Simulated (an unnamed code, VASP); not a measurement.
## Two plane-wave programs on CuI

File INCAR:

```
SYSTEM = CuI
ALGO = Normal
EDIFF = 1E-7
ENCUT = 520
GGA = PE
ISIF = 2
ISMEAR = -1
LASPH = .TRUE.
LCHARG = .FALSE.
LREAL = .FALSE.
LWAVE = .FALSE.
NBANDS = 26
NELM = 100
PREC = Accurate
SIGMA = 0.02
```

File KPOINTS:

```
k-points
0
G
  6 6 6
  0 0 0
```

Contents of POSCAR:

```
CuI
1.0
    3.4890302590     -3.5780618125      0.0000000000
    3.4890302590      3.5780618125      0.0000000000
    0.0000000000      0.0000000000      4.3038571491
Cu I
2 2
Direct
    0.4163836768      0.5836163232      0.7500000000
    0.5836163232      0.4163836768      0.2500000000
    0.7794249981      0.2205750019      0.7500000000
    0.2205750019      0.7794249981      0.2500000000
```

Input for the unnamed code:

```yaml
crystal:
  lattice:
    - [3.489030259, -3.5780618125, 0.0]
    - [3.489030259, 3.5780618125, 0.0]
    - [0.0, 0.0, 4.3038571491]
  atoms:
    - { symbol: Cu, position: [0.4163836768, 0.5836163232, 0.75] }
    - { symbol: Cu, position: [0.5836163232, 0.4163836768, 0.25] }
    - { symbol: I, position: [0.7794249981, 0.2205750019, 0.75] }
    - { symbol: I, position: [0.2205750019, 0.7794249981, 0.25] }
kpoints:
  mp_grid: { grid: [6, 6, 6] }
  band_path:
    path:
      - [0.0, 0.0, 0.0]
      - [-0.5, 0.5, 0.0]
      - [-0.487713476, 0.512286524, 0.0]
      - [0.487713476, 0.487713476, 0.0]
      - [0.0, 0.0, 0.5]
      - [0.487713476, 0.487713476, 0.5]
      - [-0.487713476, 0.512286524, 0.5]
      - [-0.5, 0.5, 0.5]
      - [0.0, 0.5, 0.0]
    npoints: 1
hamiltonian:
  xc: pbe
scf:
  occupations: { method: fermi_dirac, width: 0.02 }
  n_extra_bands: 5
output:
  forces: true
  stress: true
  eigenvalues: true
  write_density: true
  write_potential: true
  elf: true
  volumetric_format: npy
```

Change from the starting cell: hydrostatic strain -0.4%.

Alike in both runs: task single point; functional PBE; k mesh 6 × 6 × 6; occupations fermi-dirac, width 0.02 eV; no spin polarisation.

```csv
,VASP,unnamed code
version,VASP 6.6.1,unnamed code
potentials or method,"VASP PAW PBE potentials, release 64 (Cu, I)","plane waves, PAW"
plane-wave cutoff (eV),520,420
valence electrons in the cell,36,72
```

```csv
,VASP,unnamed code,unnamed code less VASP
gap on the k mesh at the Fermi level (eV),0.94,0.93,-0.014
pressure (GPa),2.7,2.6,-0.11
"traceless stress, the component that is largest in VASP (GPa)",-0.78,-0.72,+0.065
rms of the force components (eV/Å),0.074,0.070,-0.0049
```

Atom by atom the forces differ by 0.006 eV/Å (rms over components). With one functional, cell and mesh, what is left measures potentials, basis and numerics. VASP's potentials hold 36 valence electrons a cell and the unnamed code's 72, so a difference there can come from the potentials and not from the codes.

Neither program's run includes spin-orbit coupling.

How long it took:

- unnamed code: 9.7 s of wall time on 4 threads of an Arm Neoverse N1, started by `dft run input.yaml --threads 4 --pin off --max-ram 3686MiB --backend cpu --events-out ev --progress --plain --runs-dir out`.

Each time is that of a single run on a shared host, so it is rough. A run may also have computed things that aren't shown. The unnamed code was a development build.
